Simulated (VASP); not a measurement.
## Te: single point with PBE

Te:

```
CELL_PARAMETERS angstrom
0.00000 2.43309 2.43309
2.43309 0.00000 2.43309
2.43309 2.43309 0.00000
ATOMIC_POSITIONS crystal
Te 0.00000 0.00000 0.00000
```

This isn't the form of Te at room conditions, which is trigonal, of chains.

* Program: VASP 6.6.1
* Task: single point
* Functional: PBE
* Potentials or basis: VASP PAW PBE potentials, release 64 (Te)
* Cutoff: 520 eV
* k mesh: 14 × 14 × 14
* Occupations: fermi-dirac, width 0.05 eV
* Spin: no spin polarisation

- Pressure: -1.1 GPa
- Band gap on the k mesh: zero (bands 3 and 4 overlap by 4.93 eV)

Levels at points of the mesh, in eV from the Fermi level:
```
           k point  band 1  band 2  band 3  band 4  band 5  band 6
(0.00, 0.00, 0.00)  -13.72    2.95    2.95    2.95    9.49    9.49
(0.50, 0.00, 0.00)  -10.95   -5.89    1.69    1.69    6.91    8.74
(0.50, 0.50, 0.00)   -9.84   -5.17   -0.77   -0.77    3.83    4.48
```

Wall time 43 s on 1 thread of Intel Xeon 8259CL, on a shared host, peak memory 0.17 GiB.

Caveat: spin-orbit coupling is left out, which moves the levels of the heavy elements.
